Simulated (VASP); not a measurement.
Te:

```xyz
1
Lattice="3.1353 0.0000 0.0000 0.0000 3.1353 0.0000 0.0000 0.0000 3.1353" Properties=species:S:1:pos:R:3 pbc="T T T"
Te    0.0000    0.0000    0.0000
```

This isn't the form of Te at room conditions, which is trigonal, of chains.

Base run:

| Item | Value |
| --- | --- |
| Program | VASP 6.6.1 |
| Functional | PBE |
| Potentials or basis | VASP PAW PBE potentials, release 64 (Te) |
| Cutoff | 400 eV |
| k mesh | 11 × 11 × 11 |
| Occupations | fermi-dirac, width 0.03 eV |
| Spin | no spin polarisation |

Its results: band gap on the k mesh zero (bands 3 and 4 overlap by 5.80 eV); pressure 3.6 GPa.

Task: The run is repeated on the same cell with these changes: functional from PBE to revPBE. What comes out?

Result: Band gap on the k mesh zero (bands 3 and 4 overlap by 5.81 eV); pressure 4.5 GPa.

revPBE binds less tightly than PBE, so the same cell stands under more pressure.

Caveats: the cell stands under pressure; spin-orbit coupling is left out, which moves the levels of the heavy elements; the PAW data sets were made with another functional, which shifts forces and pressure a little (at least some runs).

Run times: of two timed runs behind this, the shorter took 12 s of wall time and the longer 13 s, on one MPI rank of Intel Xeon 8259CL. Launch command: `mpirun -np 1 vasp_std > vasp.out`. The hosts were shared with other jobs, which can slow a run.
